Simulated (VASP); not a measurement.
Li: single point with PBEsol

The system is Li.

```xyz
1
Lattice="-1.7515 1.7515 1.7515 1.7515 -1.7515 1.7515 1.7515 1.7515 -1.7515" Properties=species:S:1:pos:R:3 pbc="T T T"
Li    0.0000    0.0000    0.0000
```

* Program: VASP 6.6.1
* Task: single point
* Functional: PBEsol
* Potentials or basis: VASP PAW PBE potentials, release 64 (Li_sv)
* Cutoff: 750 eV
* k mesh: 18 × 18 × 18
* Occupations: gaussian, width 0.05 eV
* Spin: no spin polarisation

```yaml
Pressure: -0.9 GPa
Band_gap_on_the_k_mesh: zero (an odd number of electrons rules out a gap without spin polarisation)
```

Levels at points of the mesh, in eV from the Fermi level:
```csv
k point,band 1,band 2,band 3,band 4
"(0.00, 0.00, 0.00)",-46.01,-3.49,14.03,14.03
"(0.50, 0.00, 0.00)",-45.99,0.25,3.06,9.96
"(0.50, 0.50, 0.50)",-45.98,5.32,5.32,5.32
```

Run time: 38 s on 1 thread of Intel(R) Xeon(R) Processor (Emerald Rapids) (shared host), peak memory 0.18 GiB.

Caveat: the PAW data sets were made with another functional, which shifts forces and pressure a little.
